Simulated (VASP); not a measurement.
A run of VASP 6.6.1:

INCAR

```
PREC     = Accurate       # precision mode
ENCUT    = 400            # plane-wave cutoff, eV
EDIFF    = 1E-6           # SCF threshold, eV
ISMEAR   = 0              # smearing method
SIGMA    = 0.1            # smearing width, eV
LREAL    = F              # projectors in reciprocal space
LASPH    = T              # aspherical terms in the spheres
NELM     = 120            # most SCF steps
ALGO     = Normal         # electronic algorithm
ISIF     = 2              # what is computed and relaxed
LWAVE    = F              # write WAVECAR
LCHARG   = F              # write CHGCAR
LDIPOL   = T            
IDIPOL   = 3            
DIPOL    = 0.5 0.5 0.357
GGA      = PE             # functional
NBANDS   = 26             # bands
GGA_COMPAT= F            
NELMDL   = -8
```

The input KPOINTS:

```
regular mesh
0
Gamma
  9 9 1
```

The input POSCAR:

```
Zr3H
1.0
    3.0956614539      0.0000000000      0.0000000000
   -1.0318871513      2.9186176084      0.0000000000
    0.0000000000      0.0000000000     21.8321902890
Zr H
3 1
Direct
    0.5000000000      0.5000000000      0.1832156988
    0.0000000000      0.0000000000      0.2941678493
    0.5000000000      0.5000000000      0.4045489789
    0.5000000000      0.5000000000      0.5469991847
```

Potentials or basis: VASP PAW PBE potentials, release 64 (Zr_sv, H).

Run with:

```bash
$ cat potpaw_PBE.64/Zr_sv/POTCAR potpaw_PBE.64/H/POTCAR > POTCAR
$ mpirun -np 1 vasp_std > vasp.out
```

Hardware: 1 thread of Intel Xeon 8481C, with other jobs on the host.

Question: Estimate the wall time of this run.

Answer: Run time: 2.6 min on 1 thread of Intel Xeon 8481C, on a shared host, peak memory 0.27 GiB. Counts: scf iterations 30, k points 25.
